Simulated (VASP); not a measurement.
# MgB2 (P6/mmm) in VASP: further runs

MgB2 is run at these levels: LDA; tasks: single point.

Program: VASP 6.6.1. These are calculated values, not measurements. Logs are shortened: lines on timing, memory, paths and dates and some standing lists are left out, and cuts for length are marked.

## Step 1: The cell of the first run

The structure is hexagonal, space group P6/mmm (No. 191). The conventional cell has a = 2.964 Å, b = 2.964 Å, c = 3.300 Å, α = 90.00°, β = 90.00°, γ = 120.00°. Mg (site symmetry 6/mmm) has 12 B at 2.38 Å and 6 Mg at 2.96 Å within 3.1 Å. B (site symmetry -6m2) has 3 B at 1.71 Å and 6 Mg at 2.38 Å within 2.4 Å.

## Step 2: Single point, LDA (8.37 Å³/atom)

The input, INCAR:

```
PREC = Accurate
ENCUT = 840
EDIFF = 1E-6
ISMEAR = 0
SIGMA = 0.1
LREAL = F
LASPH = T
NELM = 120
ALGO = Normal
ISIF = 2
LWAVE = F
LCHARG = T
GGA = CA
LELF = T
LVHAR = T
NBANDS = 15
GGA_COMPAT = F
```

The input, KPOINTS:

```
regular mesh
0
Gamma
  15 15 12
```

The input, POSCAR:

```
MgB2
1.0
    2.9637094088      0.0000000000      0.0000000000
   -1.4818547044      2.5666476374      0.0000000000
    0.0000000000      0.0000000000      3.3003234928
Mg B
1 2
Direct
    0.0000000000      0.0000000000      0.0000000000
    0.3333333333      0.6666666667      0.5000000000
    0.6666666667      0.3333333333      0.5000000000
```

Potentials or basis: VASP PAW LDA potentials, release 64 (Mg_sv, B).

Command:

```bash
cat potpaw_LDA.64/Mg_sv/POTCAR potpaw_LDA.64/B/POTCAR > POTCAR
mpirun -np 1 vasp_std > vasp.out
```

OUTCAR:

```text
PREC = Accurate
   ENCUT = 840
   EDIFF = 1E-6
   ISMEAR = 0
   LREAL = F
   LASPH = T
   NELM = 120
   ISIF = 2
   GGA = CA

 ion  position               nearest neighbor table
   1  0.000  0.000  0.000-
   2  0.333  0.667  0.500-   3 1.71   3 1.71   3 1.71
   3  0.667  0.333  0.500-   2 1.71   2 1.71   2 1.71

  LATTYP: Found a hexagonal cell.
 ALAT       =     2.9637094088
 C/A-ratio  =     1.1135786400

  Lattice vectors:

 A1 = (   2.9637094088,   0.0000000000,   0.0000000000)
 A2 = (  -1.4818547044,   2.5666476374,   0.0000000000)
 A3 = (   0.0000000000,   0.0000000000,   3.3003234928)

Analysis of symmetry for initial positions (statically):
=====================================================================
 Subroutine PRICEL returns:
 Original cell was already a primitive cell.

 Routine SETGRP: Setting up the symmetry group for a
 hexagonal supercell.

 Subroutine GETGRP returns: Found 24 space group operations
 (whereof 24 operations were pure point group operations)
 out of a pool of 24 trial point group operations.

The static configuration has the point symmetry D_6h.

Analysis of symmetry for dynamics (positions and initial velocities):
=====================================================================
 Subroutine PRICEL returns:
 Original cell was already a primitive cell.

 Routine SETGRP: Setting up the symmetry group for a
 hexagonal supercell.

 Subroutine GETGRP returns: Found 24 space group operations
 (whereof 24 operations were pure point group operations)
 out of a pool of 24 trial point group operations.

The dynamic configuration has the point symmetry D_6h.

 Subroutine INISYM returns: Found 24 space group operations
 (whereof 24 operations are pure point group operations),
 and found     1 'primitive' translations

----------------------------------------------------------------------------------------

                                     Primitive cell

  volume of cell :      25.1049

  direct lattice vectors                    reciprocal lattice vectors
     2.963709409  0.000000000  0.000000000     0.337414997  0.194806639  0.000000000
    -1.481854704  2.566647637  0.000000000     0.000000000  0.389613278  0.000000000
     0.000000000  0.000000000  3.300323493     0.000000000  0.000000000  0.303000600

  length of vectors
     2.963709409  2.963709409  3.300323493     0.389613278  0.389613278  0.303000600

  position of ions in fractional coordinates (direct lattice)
     0.000000000  0.000000000  0.000000000
     0.333333333  0.666666667  0.500000000
     0.666666667  0.333333333  0.500000000

  ion indices of the primitive-cell ions
   primitive index   ion index
                 1           1
                 2           2
                 3           3

----------------------------------------------------------------------------------------

 KPOINTS: regular mesh

Automatic generation of k-mesh.
 Grid dimensions read from file:
 generate k-points for:   15   15   12

 Generating k-lattice:

  Cartesian coordinates                     Fractional coordinates (reciprocal lattice)
     0.022494333  0.012987109  0.000000000     0.066666667  0.000000000  0.000000000
     0.000000000  0.025974219  0.000000000     0.000000000  0.066666667  0.000000000
     0.000000000  0.000000000  0.025250050     0.000000000  0.000000000  0.083333333

  Length of vectors
     0.025974219  0.025974219  0.025250050

  Shift w.r.t. Gamma in fractional coordinates (k-lattice)
     0.000000000  0.000000000  0.000000000

 Subroutine IBZKPT returns following result:
 ===========================================

 Found    189 irreducible k-points:

 Following reciprocal coordinates:
            Coordinates               Weight
  0.000000  0.000000  0.000000      1.000000
  0.066667  0.000000  0.000000      6.000000
  0.133333  0.000000  0.000000      6.000000
  0.200000  0.000000  0.000000      6.000000
  0.266667  0.000000  0.000000      6.000000
  0.333333  0.000000  0.000000      6.000000
[... 16 lines left out ...]
  0.333333  0.200000  0.000000     12.000000
  0.400000  0.200000  0.000000      6.000000
 [... further k-points ...]
   k-points           NKPTS =    189   k-points in BZ     NKDIM =    189   number of bands    NBANDS=     15
   number of dos      NEDOS =    301   number of ions     NIONS =      3
   total plane-waves  NPLWV =  25088
   dimension x,y,z NGX =    28 NGY =   28 NGZ =   32
   dimension x,y,z NGXF=    56 NGYF=   56 NGZF=   64
   ions per type =               1   2
   NGX,Y,Z   is equivalent  to a cutoff of  15.71, 15.71, 16.12 a.u.
   NGXF,Y,Z  is equivalent  to a cutoff of  31.41, 31.41, 32.24 a.u.
 SYSTEM =  unknown system
   PREC   = accura    normal or accurate (medium, high low for compatibility)
   ISTART =      0    job   : 0-new  1-cont  2-samecut
   ICHARG =      2    charge: 1-file 2-atom 10-const
   ISPIN  =      1    spin polarized calculation?
   LNONCOLLINEAR =      F non collinear calculations
   LSORBIT =      F    spin-orbit coupling
   LASPH  =      T    aspherical Exc in radial PAW
   ENCUT  =  840.0 eV  61.74 Ry    7.86 a.u.   7.00  7.00  7.80*2*pi/ulx,y,z
   NELM   =    120;   NELMIN=  2; NELMDL= -5     # of ELM steps
   EDIFF  = 0.1E-05   stopping-criterion for ELM
   LREAL  =      F    real-space projection
   EDIFFG = 0.1E-04   stopping-criterion for IOM
   NSW    =      0    number of steps for IOM
   IBRION =     -1    ionic relax: 0-MD 1-quasi-New 2-CG
   NFREE  =      0    steps in history (QN), initial steepest desc. (CG)
   ISIF   =      2    stress and relaxation
   ISYM   =      2    0-nonsym 1-usesym 2-fastsym
   POTIM  = 0.5000    time-step for ionic-motion
   TEBEG  =    0.0;   TEEND  =   0.0 temperature during run
   PSTRESS=    0.0 pullay stress
   NELECT =      16.0000    total number of electrons
   NUPDOWN=      -1.0000    fix difference up-down
   EMIN   =  10.00;   EMAX   =-10.00  energy-range for DOS
   EFERMI =   0.00;   METHOD = LEGACY
   ISMEAR =     0;   SIGMA  =   0.10  broadening in eV -4-tet -1-fermi 0-gaus
   EFERMI_NEDOS =   21; number of points for ismear=-14 and -15
   IALGO  =     38    algorithm
   IMIX   =      4    mixing-type and parameters
     AMIX     =   0.40;   BMIX     =  1.00
     AMIX_MAG =   1.60;   BMIX_MAG =  1.00
  volume/ion in A,a.u.               =       8.37        56.47
  Fermi-wavevector in a.u.,A,eV,Ry     =   1.408841  2.662324 27.005298  1.984833
  Thomas-Fermi vector in A             =   2.530958
   LORBIT       =      0    0 simple, 1 ext, 2 COOP (PROOUT), +10 PAW based schemes
   GGA     = CA    functional components
   LHFCALC =     F    Hartree Fock is set to
   AEXX    =    0.0000 exact exchange contribution
   IVDW    =     0    specifies the selected vdW correction
   LEPSILON=     F    determine dielectric tensor
   LRPA    =     F    only Hartree local field effects (RPA)
 non-spin polarized calculation
 Gauss-broadening in eV      SIGMA  =   0.10
  energy-cutoff  :      840.00
  volume of cell :       25.10
 maximum number of plane-waves:      1408
 NGX is ok and might be reduce to    28

 number of electron      16.0000004 magnetization

 Free energy of the ion-electron system (eV)
  ---------------------------------------------------
  ext. energy  EPLUGINS =         0.00000000
  ---------------------------------------------------
  free energy    TOTEN  =       -17.02076159 eV

  energy without entropy =      -17.01664388  energy(sigma->0) =      -17.01870274

 E-fermi :   6.0764     XC(G=0): -11.9474

 val. band max:        6.0759284987   @ k =   0.3333   0.1333   0.4167
 cond. band min:       6.1011030121   @ k =   0.0667   0.0667   0.3333
 fundamental gap:      0.0251745134
 Fermi energy:         6.0764296760

 k-point     1 :       0.0000    0.0000    0.0000
  band No.  band energies     occupation
      1     -67.8678      2.00000
      2     -35.3512      2.00000
      3     -35.3417      2.00000
      4     -35.3417      2.00000
      5      -7.0699      2.00000
      6       3.1606      2.00000
      7       6.3919      0.00001
      8       6.3919      0.00001
      9       8.5126      0.00000
     10      12.7305      0.00000
     11      12.7305      0.00000
     12      15.4818      0.00000
     13      17.0613      0.00000
     14      20.0225      0.00000
     15      23.5510      0.00000

 k-point     2 :       0.0667    0.0000    0.0000
  band No.  band energies     occupation
      1     -67.8674      2.00000
      2     -35.3506      2.00000
      3     -35.3445      2.00000
      4     -35.3423      2.00000
      5      -6.9868      2.00000
      6       3.2391      2.00000
      7       5.9789      1.83212
      8       6.1860      0.12126
      9       8.5633      0.00000
     10      12.7621      0.00000
     11      13.1078      0.00000
     12      15.6016      0.00000
     13      16.7557      0.00000
     14      20.3990      0.00000
     15      23.2924      0.00000

 k-point     3 :       0.1333    0.0000    0.0000
  band No.  band energies     occupation
      1     -67.8666      2.00000
      2     -35.3528      2.00000
      3     -35.3494      2.00000
      4     -35.3443      2.00000
      5      -6.7384      2.00000
      6       3.4736      2.00000
      7       4.9285      2.00000
      8       5.6904      2.00000
      9       8.7408      0.00000
     10      12.6929      0.00000
     11      14.1137      0.00000
     12      15.9069      0.00000
     13      15.9550      0.00000
     14      21.4213      0.00000
     15      22.7403      0.00000
[... 343 lines left out ...]
 k-point    23 :       0.3333    0.2000    0.0000
  band No.  band energies     occupation
      1     -67.8608      2.00000
      2     -35.3990      2.00000
      3     -35.3705      2.00000
      4     -35.3402      2.00000
      5      -3.1670      2.00000
      6      -0.8870      2.00000
      7       1.3682      2.00000
      8       6.6390      0.00000
      9       9.6996      0.00000
     10      11.9581      0.00000
     11      13.1521      0.00000
     12      15.6250      0.00000
     13      16.9873      0.00000
     14      19.5844      0.00000
     15      20.1374      0.00000

 k-point    24 :       0.4000    0.2000    0.0000
  band No.  band energies     occupation
      1     -67.8606      2.00000
      2     -35.4003      2.00000
      3     -35.3720      2.00000
      4     -35.3398      2.00000
      5      -2.3272      2.00000
      6      -1.8317      2.00000
      7       1.2748      2.00000
      8       7.0422      0.00000
      9       9.2017      0.00000
     10      12.4899      0.00000
     11      12.7126      0.00000
     12      15.6505      0.00000
     13      16.8334      0.00000
     14      19.5666      0.00000
     15      21.2523      0.00000

 [... further k-points ...]
[... 5 lines left out ...]
  --------------------------------------------------------------------------------------
  -------------------------------------------------------------------------------------
  Total        2.7448928      2.7448928      2.7610666     -0.0000000      0.0000000      0.0000000
  in kB      175.1772035    175.1772035    176.2094025     -0.0000000      0.0000000      0.0000000
  external PRESSURE =     175.5212698 kB  Pullay stress =       0.0000000 kB

 VOLUME and BASIS-vectors are now :
 -----------------------------------------------------------------------------
  energy-cutoff  :      840.00
  volume of cell :       25.10
      direct lattice vectors                 reciprocal lattice vectors
     2.963709409  0.000000000  0.000000000     0.337414997  0.194806639  0.000000000
    -1.481854704  2.566647637  0.000000000     0.000000000  0.389613278  0.000000000
     0.000000000  0.000000000  3.300323493     0.000000000  0.000000000  0.303000600

 POSITION                                       TOTAL-FORCE (eV/Angst)
 -----------------------------------------------------------------------------------
      0.00000      0.00000      0.00000        -0.000000      0.000000     -0.000000
     -0.00000      1.71110      1.65016         0.000000      0.000000     -0.000000
      1.48185      0.85555      1.65016        -0.000000     -0.000000      0.000000
 -----------------------------------------------------------------------------------
    total drift:                               -0.000000      0.000000      0.000000

  FREE ENERGIE OF THE ION-ELECTRON SYSTEM (eV)
  ---------------------------------------------------
  free  energy   TOTEN  =       -17.0207615908 eV

  energy  without entropy=      -17.0166438819  energy(sigma->0) =      -17.01870274
```

Wall time 1.7 min (1 thread of Intel Xeon Platinum 8259CL at 2.50GHz (Skylake/Cascade Lake), shared host); peak memory 0.25 GiB.

What came out:

| Item | Value |
| --- | --- |
| Free energy | -17.0208 eV |
| Pressure | 17.6 GPa |
| Band gap on the k mesh | zero (bands 8 and 9 overlap by 4.36 eV) |

Caveat: the cell stands under pressure.

## Step 3: Single point, LDA (8.64 Å³/atom)

This run uses another cell than the first one, of 8.64 Å³/atom.

The input, INCAR:

```
PREC = Accurate ; ENCUT = 840
EDIFF = 1E-6 ; ISMEAR = 0
SIGMA = 0.1 ; LREAL = False
LASPH = True ; NELM = 120
ALGO = Normal ; ISIF = 2
LWAVE = False ; LCHARG = True
LELF = True ; LVHAR = True
NBANDS = 15 ; GGA_COMPAT = False
```

KPOINTS is that of step 2.

The input, POSCAR:

```
MgB2
1.0
    2.9877264158      0.0000000000      0.0000000000
   -1.4938632079      2.5874469756      0.0000000000
    0.0000000000      0.0000000000      3.3545367660
Mg B
1 2
Direct
    0.0000000000      0.0000000000      0.0000000000
    0.3333333333      0.6666666667      0.5000000000
    0.6666666667      0.3333333333      0.5000000000
```

Potentials or basis: VASP PAW LDA potentials, release 64 (Mg_sv, B).

Command:

```bash
cat potpaw_LDA.64/Mg_sv/POTCAR potpaw_LDA.64/B/POTCAR > POTCAR
mpirun -np 1 vasp_std > vasp.out
```

Run time: 2.5 min. Hardware: 1 thread of Intel Xeon Platinum 8259CL at 2.50GHz (Skylake/Cascade Lake), shared host; peak memory 0.25 GiB.

It converged, with:

* Free energy: -17.0957 eV
* Pressure: 10.9 GPa
* Band gap on the k mesh: zero (bands 8 and 9 overlap by 4.20 eV)

Levels at points of the mesh, in eV from the Fermi level:
| k point | band 5 | band 6 | band 7 | band 8 | band 9 | band 10 | band 11 | band 12 |
| --- | --- | --- | --- | --- | --- | --- | --- | --- |
| (0.00, 0.00, 0.00) | -12.95 | -2.95 | 0.34 | 0.34 | 2.22 | 6.59 | 6.59 | 9.19 |
| (0.00, 0.00, 0.50) | -11.40 | -7.91 | 0.81 | 0.81 | 6.90 | 6.90 | 8.39 | 11.29 |

Caveat: the cell stands under pressure.

The gap in the log of VASP goes by the Fermi energy; the results here count the filled bands.